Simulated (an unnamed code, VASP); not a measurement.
BeTe: VASP beside the unnamed code

```
Be Te
1.0
     0.00000    2.81000    2.81000
     2.81000    0.00000    2.81000
     2.81000    2.81000    0.00000
Be Te
1 1
Direct
  0.00000 0.00000 0.00000
  0.25000 0.25000 0.25000
```

Alike in both runs: task relaxation of cell and atoms; functional LDA; k mesh 8 × 8 × 8; occupations gaussian, width 0.02 eV; no spin polarisation.

|  | VASP | unnamed code |
| --- | --- | --- |
| version | VASP 6.6.1 | unnamed code |
| potentials or method | VASP PAW LDA potentials, release 64 (Be, Te), cutoff 600 eV | scalar-relativistic, plane waves, PAW |
| valence electrons in the cell | 8 | 18 |

The unnamed code gave:

| Quantity | Value |
| --- | --- |
| gap on the k mesh at the Fermi level, each at its own relaxed structure (eV) | 1.79 |
| relaxed volume (Å³/atom) | 21.42 |
| relaxed cell length with the largest relative difference (Å) | 3.928 |

Q: Estimate VASP's values.

A: gap on the k mesh at the Fermi level, each at its own relaxed structure (eV): 1.78; relaxed volume (Å³/atom): 21.51; relaxed cell length with the largest relative difference (Å): 3.933.

LDA's correlation is that of Perdew and Zunger in VASP and of Perdew and Wang (1992) in the unnamed code. VASP's potentials hold 8 valence electrons a cell and the unnamed code's 18, so a difference there can come from the potentials and not from the codes.

Neither program's run includes spin-orbit coupling.

Cost of the runs:

|  | VASP | unnamed code |
| --- | --- | --- |
| wall time | not given | 3.4 s |
| run on | 1 core | 2 threads |
| processor | Intel Xeon 6975P-C (Granite Rapids) | AMD EPYC 7R13 (Zen 3) |
| launch command | `mpirun -np 1 vasp_std > vasp.out` | `dft run input.yaml --threads 2 --pin off --max-ram 32768MiB --backend cpu --events-out ev --progress --plain --runs-dir out` |

Each run was timed once on a shared host, so it is rough. The unnamed code's time covers its whole relaxation, of 5 steps. The unnamed code was a development build. These times show the scale of the cost.
